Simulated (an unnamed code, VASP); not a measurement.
**ZnSi3N: VASP beside the unnamed code**

Contents of INCAR:

```
SYSTEM = ZnSi3N
  PREC = Accurate
  ENCUT = 600
  EDIFF = 1E-6
  ISMEAR = 0
  SIGMA = 0.1
  LREAL = .False.
  LASPH = .True.
  NELM = 60
  ALGO = Normal
  ISIF = 3
  LWAVE = .False.
  LCHARG = .False.
  GGA = PE
  IBRION = 2
  NSW = 90
  EDIFFG = -0.04
```

KPOINTS

```
Automatic mesh
0
Gamma
  6 6 4
  0 0 0
```

POSCAR

```
ZnSi3N
1.0
    4.2931146800      0.0000000000      0.0000000000
   -2.1465573400      3.7179463700      0.0000000000
    0.0000000000      0.0000000000      5.3942837000
Zn Si N
1 3 1
Direct
    0.6666666700      0.3333333300      0.0000000000
    0.3333333300      0.6666666700      0.5000000000
    0.3333333300      0.6666666700      0.0000000000
    0.0000000000      0.0000000000      0.5000000000
    0.6666666700      0.3333333300      0.5000000000
```

Input for the unnamed code:

```yaml
crystal:
  lattice:
    - [4.29311468, 0.0, 0.0]
    - [-2.14655734, 3.71794637, 0.0]
    - [0.0, 0.0, 5.3942837]
  atoms:
    - { symbol: Zn, position: [0.66666667, 0.33333333, 0.0] }
    - { symbol: Si, position: [0.33333333, 0.66666667, 0.5] }
    - { symbol: Si, position: [0.33333333, 0.66666667, 0.0] }
    - { symbol: Si, position: [0.0, 0.0, 0.5] }
    - { symbol: "N", position: [0.66666667, 0.33333333, 0.5] }
basis:
  ecutwfc: 420
kpoints:
  mp_grid: { grid: [6, 6, 4] }
hamiltonian:
  xc: pbe
scf:
  occupations: { method: gaussian, width: 0.1 }
  lower_state_search: "off"
output:
  forces: true
  stress: true
  eigenvalues: true
relax:
  adjacent_minimum: "off"
  f_tol: 0.04
  max_steps: 70
  cell: { stress_tol: 0.4 }
```

Alike in both runs: task relaxation of cell and atoms; functional PBE; k mesh 6 × 6 × 4; occupations gaussian, width 0.1 eV; no spin polarisation.

|  | VASP | unnamed code |
| --- | --- | --- |
| version | VASP 6.6.1 | unnamed code |
| potentials or method | VASP PAW PBE potentials, release 64 (Zn, Si, N) | scalar-relativistic, plane waves, PAW |
| plane-wave cutoff (eV) | 600 | 420 |
| valence electrons in the cell | 29 | 29 |

VASP gave:

```
gap on the k mesh at the Fermi level, each at its own relaxed structure (eV)  : none
relaxed volume (Å³/atom)                                                      : 14.86
relaxed length of the cell vector where the two differ most in proportion (Å) : 4.215
```

Q: What did the unnamed code give for the same quantities?

A: gap on the k mesh at the Fermi level, each at its own relaxed structure (eV): none; relaxed volume (Å³/atom): 14.89; relaxed length of the cell vector where the two differ most in proportion (Å): 4.221.

A gap of «none» marks a metal or a gap that the smearing closes.

Run times:

- unnamed code: 32 s of wall time on 1 thread of an Intel Xeon at 2.7 GHz, started by `dft run input.yaml --threads 1 --pin off --max-ram 2560MiB --backend cpu --events-out ev --progress --plain --runs-dir out`.

Each run was timed once on a shared host, so it is rough. The unnamed code's time covers its whole relaxation, of 6 steps. The unnamed code was a development build. These times show the scale of the cost.
